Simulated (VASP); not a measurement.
Input of a VASP 6.6.1 run:

Contents of INCAR:

```
PREC = Accurate
ENCUT = 400
EDIFF = 1E-6
ISMEAR = 0
SIGMA = 0.02
LREAL = False
LASPH = True
NELM = 120
ALGO = Normal
ISIF = 2
LWAVE = False
LCHARG = True
LDIPOL = True
IDIPOL = 3
DIPOL = 0.5 0.5 0.500
GGA = PE
IVDW = 12
LELF = True
LVHAR = True
LVACPOTAV = True
NBANDS = 16
GGA_COMPAT = False
NELMDL = -8
```

The input KPOINTS:

```
regular mesh
0
Gamma
  9 9 1
```

POSCAR

```
InSb
1.0
    4.8780000000      0.0000000000      0.0000000000
   -2.4390000000      4.2244719196      0.0000000000
    0.0000000000      0.0000000000     28.0000000000
In Sb
1 1
Direct
    0.3333333333      0.6666666667      0.5118571429
    0.6666666667      0.3333333333      0.4881428571
```

Potentials or basis: VASP PAW PBE potentials, release 64 (In_d, Sb).

Run with:

```bash
$ cat potpaw_PBE.64/In_d/POTCAR potpaw_PBE.64/Sb/POTCAR > POTCAR
$ mpirun -np 1 vasp_std > vasp.out
```

Problem. Predict the largest force.

Solution. 0.006 eV/Å.

Problem. Estimate the dispersion energy per atom.

Solution. -0.125 eV.

Problem. Predict the band gap on the k mesh.

Solution. 0.03 eV (least direct gap 0.32 eV).

Forces in eV/Å, atoms in the order of the input:
```
In   0.000  0.000  0.006
Sb   0.000  0.000 -0.006
```

Caveat: semilocal functionals underestimate gaps, and a narrow one can read as zero; spin-orbit coupling is left out, which moves the levels of the heavy elements.

Time and hardware: the PBE+D3(BJ) single point behind this (2 atoms in its input) took 83 s on one MPI rank of Intel Xeon 8481C. The host was shared with other jobs, which can slow a run.
